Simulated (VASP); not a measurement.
# Mo in VASP: single point with PBE

Aim: the single point of Mo with PBE.

Program: VASP 6.6.1. These are calculated values, not measurements. Logs are shortened: lines on timing, memory, paths and dates and some standing lists are left out, and cuts for length are marked.

## 1. The cell of the first run

The cell holds a slab with vacuum, 15 atoms: a = 5.699 Å, b = 5.699 Å, c = 26.980 Å, α = 90.00°, β = 90.00°, γ = 120.00°.

## 2. Single point, PBE (atoms taken out)

INCAR reads:

```
SYSTEM = Mo
PREC = Accurate
ENCUT = 400
EDIFF = 1E-6
ISMEAR = 0
SIGMA = 0.1
LREAL = .FALSE.
LASPH = .TRUE.
NELM = 120
ALGO = Normal
ISIF = 2
LWAVE = .FALSE.
LCHARG = .FALSE.
LDIPOL = .TRUE.
IDIPOL = 3
DIPOL = 0.5 0.5 0.488
GGA = PE
NBANDS = 118
GGA_COMPAT = .FALSE.
NELMDL = -8
```

KPOINTS reads:

```
regular mesh
0
G
  12 12 1
  0 0 0
```

POSCAR reads:

```
Mo
1.0
    5.6992806600      0.0000000000      0.0000000000
   -2.8496403200      4.9357218400      0.0000000000
    0.0000000000      0.0000000000     26.9801649698
Mo
15
Direct
    0.3333333331      0.1666666663      0.3706426559
    0.3333333326      0.6666666663      0.3706426559
    0.8333333331      0.1666666657      0.3706426559
    0.8333333325      0.6666666657      0.3706426559
    0.1666666663      0.3333333332      0.4568808884
    0.1666666657      0.8333333332      0.4568808884
    0.6666666663      0.3333333326      0.4568808884
    0.6666666657      0.8333333326      0.4568808884
    0.0046255843      0.0023127922      0.5421276754
   -0.0000000006      0.5000000000      0.5372870031
    0.4976872078      0.0023127916      0.5421276754
    0.4976872073      0.4953744151      0.5421276754
    0.3383780622      0.6691890312      0.6165647322
    0.8308109683      0.1616219360      0.6165647322
    0.8308109677      0.6691890306      0.6165647322
```

Potentials or basis: VASP PAW PBE potentials, release 64 (Mo_sv).

Started as:

```bash
cat potpaw_PBE.64/Mo_sv/POTCAR > POTCAR
mpirun -np 1 vasp_std > vasp.out
```

OUTCAR:

```text
SYSTEM = Mo
   PREC = Accurate
   ENCUT = 400
   EDIFF = 1E-6
   ISMEAR = 0
   LREAL = .FALSE.
   LASPH = .TRUE.
   NELM = 120
   ISIF = 2
   GGA = PE
   NELMDL = -8

 ion  position               nearest neighbor table
   1  0.333  0.167  0.371-   3 2.85   2 2.85   2 2.85   4 2.85   3 2.85   4 2.85   6 2.85   5 2.85
                             7 2.85
   2  0.333  0.667  0.371-   1 2.85   4 2.85   4 2.85   1 2.85   3 2.85   3 2.85   5 2.85   8 2.85
                             6 2.85
   3  0.833  0.167  0.371-   4 2.85   1 2.85   4 2.85   1 2.85   2 2.85   2 2.85   8 2.85   7 2.85
                             5 2.85
   4  0.833  0.667  0.371-   3 2.85   2 2.85   2 2.85   1 2.85   3 2.85   1 2.85   7 2.85   8 2.85
                             6 2.85
   5  0.167  0.333  0.457-  10 2.72   9 2.82  12 2.82   6 2.85   7 2.85   8 2.85   6 2.85   7 2.85
                             8 2.85   2 2.85   1 2.85   3 2.85
   6  0.167  0.833  0.457-  10 2.72   9 2.82  11 2.82   5 2.85   8 2.85   5 2.85   8 2.85   7 2.85
                             7 2.85   1 2.85   4 2.85   2 2.85
   7  0.667  0.333  0.457-  10 2.72  12 2.82  11 2.82   8 2.85   5 2.85   8 2.85   5 2.85   6 2.85
                             6 2.85   4 2.85   3 2.85   1 2.85
   8  0.667  0.833  0.457-  11 2.84  12 2.84   9 2.84   7 2.85   6 2.85   5 2.85   7 2.85   6 2.85
                             5 2.85   3 2.85   2 2.85   4 2.85
   9  0.005  0.002  0.542-  14 2.60  15 2.60  12 2.81  11 2.81   6 2.82   5 2.82   8 2.84  10 2.85
                            10 2.85  11 2.89  12 2.89
  10  1.000  0.500  0.537-  15 2.71  13 2.71  14 2.71   7 2.72   5 2.72   6 2.72  12 2.85   9 2.85
                             9 2.85  12 2.85  11 2.85  11 2.85
  11  0.498  0.002  0.542-  13 2.60  14 2.60  12 2.81   9 2.81   7 2.82   6 2.82   8 2.84  10 2.85
                            10 2.85   9 2.89  12 2.89
  12  0.498  0.495  0.542-  15 2.60  13 2.60  11 2.81   9 2.81   7 2.82   5 2.82   8 2.84  10 2.85
                            10 2.85  11 2.89   9 2.89
  13  0.338  0.669  0.617-  11 2.60  12 2.60  10 2.71  15 2.81  14 2.81  15 2.89  14 2.89
  14  0.831  0.162  0.617-   9 2.60  11 2.60  10 2.71  15 2.81  13 2.81  15 2.89  13 2.89
  15  0.831  0.669  0.617-  12 2.60   9 2.60  10 2.71  14 2.81  13 2.81  13 2.89  14 2.89

  LATTYP: Found a hexagonal cell.
 ALAT       =     5.6992806600
 C/A-ratio  =     4.7339597011

  Lattice vectors:

 A1 = (   5.6992806600,   0.0000000000,   0.0000000000)
 A2 = (  -2.8496403200,   4.9357218400,   0.0000000000)
 A3 = (   0.0000000000,   0.0000000000,  26.9801649698)

Analysis of symmetry for initial positions (statically):
=====================================================================
 Subroutine PRICEL returns:
 Original cell was already a primitive cell.

 Routine SETGRP: Setting up the symmetry group for a
 hexagonal supercell.

 Subroutine GETGRP returns: Found  6 space group operations
 (whereof  2 operations were pure point group operations)
 out of a pool of 24 trial point group operations.

The static configuration has the point symmetry C_1h.
 The point group associated with its full space group is C_3v.

Analysis of symmetry for dynamics (positions and initial velocities):
=====================================================================
 Subroutine PRICEL returns:
 Original cell was already a primitive cell.

 Routine SETGRP: Setting up the symmetry group for a
 hexagonal supercell.

 Subroutine GETGRP returns: Found  6 space group operations
 (whereof  2 operations were pure point group operations)
 out of a pool of 24 trial point group operations.

The dynamic configuration has the point symmetry C_1h.
 The point group associated with its full space group is C_3v.

 Subroutine INISYM returns: Found  6 space group operations
 (whereof  2 operations are pure point group operations),
 and found     1 'primitive' translations

----------------------------------------------------------------------------------------

                                     Primitive cell

  volume of cell :     758.9538

  direct lattice vectors                    reciprocal lattice vectors
     5.699280660  0.000000000  0.000000000     0.175460740  0.101302305  0.000000000
    -2.849640320  4.935721840  0.000000000     0.000000000  0.202604610  0.000000000
     0.000000000  0.000000000 26.980164970     0.000000000  0.000000000  0.037064266

  length of vectors
[... 65 lines left out ...]
  0.000000  0.000000  0.000000      1.000000
  0.083333 -0.000000  0.000000      6.000000
  0.166667  0.000000  0.000000      6.000000
  0.250000  0.000000  0.000000      6.000000
  0.333333  0.000000  0.000000      6.000000
  0.416667  0.000000  0.000000      6.000000
[... 11 lines left out ...]
  0.333333  0.250000  0.000000     12.000000
  0.333333  0.333333  0.000000      2.000000
   k-points           NKPTS =     19   k-points in BZ     NKDIM =     19   number of bands    NBANDS=    118
   number of dos      NEDOS =    301   number of ions     NIONS =     15
   total plane-waves  NPLWV = 288000
   dimension x,y,z NGX =    40 NGY =   40 NGZ =  180
   dimension x,y,z NGXF=    80 NGYF=   80 NGZF=  360
   ions per type =              15
   NGX,Y,Z   is equivalent  to a cutoff of  11.67, 11.67, 11.09 a.u.
   NGXF,Y,Z  is equivalent  to a cutoff of  23.34, 23.34, 22.18 a.u.
 SYSTEM =  Mo
   PREC   = accura    normal or accurate (medium, high low for compatibility)
   ISTART =      0    job   : 0-new  1-cont  2-samecut
   ICHARG =      2    charge: 1-file 2-atom 10-const
   ISPIN  =      1    spin polarized calculation?
   LNONCOLLINEAR =      F non collinear calculations
   LSORBIT =      F    spin-orbit coupling
   LASPH  =      T    aspherical Exc in radial PAW
   ENCUT  =  400.0 eV  29.40 Ry    5.42 a.u.   9.29  9.29 44.00*2*pi/ulx,y,z
   NELM   =    120;   NELMIN=  2; NELMDL= -8     # of ELM steps
   EDIFF  = 0.1E-05   stopping-criterion for ELM
   LREAL  =      F    real-space projection
   EDIFFG = 0.1E-04   stopping-criterion for IOM
   NSW    =      0    number of steps for IOM
   IBRION =     -1    ionic relax: 0-MD 1-quasi-New 2-CG
   NFREE  =      0    steps in history (QN), initial steepest desc. (CG)
   ISIF   =      2    stress and relaxation
   ISYM   =      2    0-nonsym 1-usesym 2-fastsym
   POTIM  = 0.5000    time-step for ionic-motion
   TEBEG  =    0.0;   TEEND  =   0.0 temperature during run
   PSTRESS=    0.0 pullay stress
   NELECT =     210.0000    total number of electrons
   NUPDOWN=      -1.0000    fix difference up-down
   EMIN   =  10.00;   EMAX   =-10.00  energy-range for DOS
   EFERMI =   0.00;   METHOD = LEGACY
   ISMEAR =     0;   SIGMA  =   0.10  broadening in eV -4-tet -1-fermi 0-gaus
   EFERMI_NEDOS =   21; number of points for ismear=-14 and -15
   IALGO  =     38    algorithm
   IMIX   =      4    mixing-type and parameters
     AMIX     =   0.40;   BMIX     =  1.00
     AMIX_MAG =   1.60;   BMIX_MAG =  1.00
  volume/ion in A,a.u.               =      50.60       341.44
  Fermi-wavevector in a.u.,A,eV,Ry     =   1.066783  2.015928 15.483788  1.138026
  Thomas-Fermi vector in A             =   2.202379
   LORBIT       =      0    0 simple, 1 ext, 2 COOP (PROOUT), +10 PAW based schemes
   GGA     = PE    functional components
   LHFCALC =     F    Hartree Fock is set to
   AEXX    =    0.0000 exact exchange contribution
   IVDW    =     0    specifies the selected vdW correction
   LEPSILON=     F    determine dielectric tensor
   LRPA    =     F    only Hartree local field effects (RPA)
 non-spin polarized calculation
 Gauss-broadening in eV      SIGMA  =   0.10
  energy-cutoff  :      400.00
  volume of cell :      758.95
 maximum number of plane-waves:     13804
 NGX is ok and might be reduce to    40

 dipolmoment           0.000000      0.000000      0.004734 electrons x Angstroem

 number of electron     209.9999999 magnetization

 dipolmoment           0.000000      0.000000     -0.091760 electrons x Angstroem

 Free energy of the ion-electron system (eV)
  ---------------------------------------------------
  ext. energy  EPLUGINS =         0.00000000
  ---------------------------------------------------
  free energy    TOTEN  =      -148.11086677 eV

  energy without entropy =     -147.99768519  energy(sigma->0) =     -148.05427598

 E-fermi :   0.8087     XC(G=0):  -5.0232

 val. band max:        0.8075116510   @ k =   0.2500   0.0000   0.0000
 cond. band min:       0.8114156717   @ k =   0.1667   0.0000   0.0000
 fundamental gap:      0.0039040206
 Fermi energy:         0.8086800128

 k-point     1 :       0.0000    0.0000    0.0000
  band No.  band energies     occupation
      1     -59.9867      2.00000
      2     -59.9239      2.00000
      3     -59.8395      2.00000
      4     -59.7824      2.00000
      5     -59.7824      2.00000
      6     -59.7780      2.00000
[... 2269 lines left out ...]
    116       2.0509      0.00000
    117       2.1065      0.00000
 [bands above 117 left out]

------------------------ aborting loop because EDIFF is reached ----------------------------------------

 vacuum level on the upper side and lower side of the slab       (xc-potential included)        -0.469         0.124

  FORCE on cell =-STRESS in cart. coord.  units (eV):
  Direction    XX          YY          ZZ          XY          YZ          ZX
  --------------------------------------------------------------------------------------
  -------------------------------------------------------------------------------------
  Total      -15.7692707    -15.7692707     -3.1877772     -0.0000000      0.0000000      0.0000000
  in kB      -33.2894690    -33.2894691     -6.7295067     -0.0000001      0.0000000      0.0000000
  external PRESSURE =     -24.4361483 kB  Pullay stress =       0.0000000 kB

 VOLUME and BASIS-vectors are now :
 -----------------------------------------------------------------------------
  energy-cutoff  :      400.00
  volume of cell :      758.95
      direct lattice vectors                 reciprocal lattice vectors
     5.699280660  0.000000000  0.000000000     0.175460740  0.101302305  0.000000000
    -2.849640320  4.935721840  0.000000000     0.000000000  0.202604610  0.000000000
     0.000000000  0.000000000 26.980164970     0.000000000  0.000000000  0.037064266

 POSITION                                       TOTAL-FORCE (eV/Angst)
 -----------------------------------------------------------------------------------
      1.42482      0.82262     10.00000         0.000000      0.000000      0.375475
      0.00000      3.29048     10.00000         0.016899      0.009757      0.196771
      4.27446      0.82262     10.00000        -0.000000     -0.019514      0.196771
      2.84964      3.29048     10.00000        -0.016899      0.009757      0.196771
      0.00000      1.64524     12.32672         0.149219     -0.086152     -0.396315
     -1.42482      4.11310     12.32672         0.000000      0.172304     -0.396315
      2.84964      1.64524     12.32672        -0.149219     -0.086152     -0.396315
      1.42482      4.11310     12.32672         0.000000      0.000000     -0.002998
      0.01977      0.01142     14.62669         0.004140      0.002390      0.057601
      4.27446      2.46786     14.49609         0.000000      0.000000      0.016769
      2.82987      0.01142     14.62669        -0.004140      0.002390      0.057601
      1.42482      2.44503     14.62669        -0.000000     -0.004781      0.057601
      0.02156      3.30293     16.63502        -0.036490     -0.021068      0.012194
      4.27446      0.79772     16.63502         0.000000      0.042135      0.012194
      2.82808      3.30293     16.63502         0.036490     -0.021068      0.012194
 -----------------------------------------------------------------------------------
    total drift:                                0.000008     -0.000015     -0.001667

  FREE ENERGIE OF THE ION-ELECTRON SYSTEM (eV)
  ---------------------------------------------------
  free  energy   TOTEN  =      -148.1108667671 eV

  energy  without entropy=     -147.9976851876  energy(sigma->0) =     -148.05427598

 vacuum level on the upper side and lower side of the slab         4.775         5.376
```

It took 48 min on 1 thread of Intel Xeon 6975P-C (Granite Rapids), shared host; peak memory 1 GiB.

Results:

```
Free energy            : -148.1109 eV
Largest force          : 0.432 eV/Å
Band gap on the k mesh : zero (bands 105 and 106 overlap by 0.55 eV)
```

Forces in eV/Å, atoms in the order of the input:
```
Mo   0.000  0.000  0.375
Mo   0.017  0.010  0.197
Mo   0.000 -0.020  0.197
Mo  -0.017  0.010  0.197
Mo   0.149 -0.086 -0.396
Mo   0.000  0.172 -0.396
Mo  -0.149 -0.086 -0.396
Mo   0.000  0.000 -0.003
Mo   0.004  0.002  0.058
Mo   0.000  0.000  0.017
Mo  -0.004  0.002  0.058
Mo   0.000 -0.005  0.058
Mo  -0.036 -0.021  0.012
Mo   0.000  0.042  0.012
Mo   0.036 -0.021  0.012
```

Caveat: the cell differs from its parent crystal (atoms taken out).
